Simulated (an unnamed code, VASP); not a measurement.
# Si2W: VASP beside the unnamed code

Contents of INCAR:

```
ALGO = Normal ; EDIFF = 1E-6
ENCUT = 520 ; GGA = PE
ISIF = 2 ; ISMEAR = 0
LASPH = T ; LCHARG = F
LREAL = F ; LWAVE = F
NBANDS = 18 ; NELM = 80
PREC = Accurate ; SIGMA = 0.15
```

File KPOINTS:

```
k-points
0
Gamma
  18 18 18
```

The input POSCAR:

```
Si2W
1.0
   -1.5705355019      1.5705355019      4.1576786341
    1.5705355019     -1.5705355019      4.1576786341
    1.5705355019      1.5705355019     -4.1576786341
Si W
2 1
Direct
    0.3027953053      0.3027953053      0.0000000000
    0.6972046947      0.6972046947      0.0000000000
    0.0000000000      0.0000000000      0.0000000000
```

Input for the unnamed code:

```yaml
crystal:
  lattice:
    - [-1.5705355019, 1.5705355019, 4.1576786341]
    - [1.5705355019, -1.5705355019, 4.1576786341]
    - [1.5705355019, 1.5705355019, -4.1576786341]
  atoms:
    - { symbol: Si, position: [0.3027953053, 0.3027953053, 0.0] }
    - { symbol: Si, position: [0.6972046947, 0.6972046947, 0.0] }
    - { symbol: W, position: [0.0, 0.0, 0.0] }
basis:
  ecutwfc: 420
kpoints:
  mp_grid: { grid: [18, 18, 18] }
hamiltonian:
  xc: pbe
  pseudopotentials: { kind: paw, paw: { folder: soft_1 } }
scf:
  occupations: { method: gaussian, width: 0.15 }
output:
  forces: true
  stress: true
  eigenvalues: true
```

Alike in both runs: task single point; functional PBE; k mesh 18 × 18 × 18; occupations gaussian, width 0.15 eV; no spin polarisation.

|  | VASP | unnamed code |
| --- | --- | --- |
| version | VASP 6.6.1 | unnamed code |
| potentials or method | VASP PAW PBE potentials, release 64 (Si, W_sv) | scalar-relativistic, plane waves, PAW |
| plane-wave cutoff (eV) | 520 | 420 |
| valence electrons in the cell | 22 | 22 |

|  | VASP | unnamed code | unnamed code less VASP |
| --- | --- | --- | --- |
| gap on the k mesh at the Fermi level (eV) | none | none | - |
| pressure (GPa) | 3.6 | 3.7 | +0.01 |
| traceless stress, the component that is largest in VASP (GPa) | -15.97 | -16.00 | -0.034 |
| rms of the force components (eV/Å) | 1.645 | 1.649 | +0.0040 |

Atom by atom the forces differ by 0.004 eV/Å (rms over components). A gap of «none» marks a metal or a gap that the smearing closes.

Spin-orbit coupling is off throughout.

How long it took:

|  | VASP | unnamed code |
| --- | --- | --- |
| wall time | not given | 13 s |
| run on | 1 core | 2 threads |
| processor | Intel Xeon Platinum 8259CL (Skylake/Cascade Lake) | Arm Neoverse N1 |
| launch command | `mpirun -np 1 vasp_std > vasp.out` | `dft run input.yaml --threads 2 --pin off --max-ram 4096MiB --backend cpu --events-out ev --progress --plain --runs-dir out` |

Each run was timed once on a shared host, so it is rough. A run may also have computed things that aren't shown. The unnamed code was a development build.
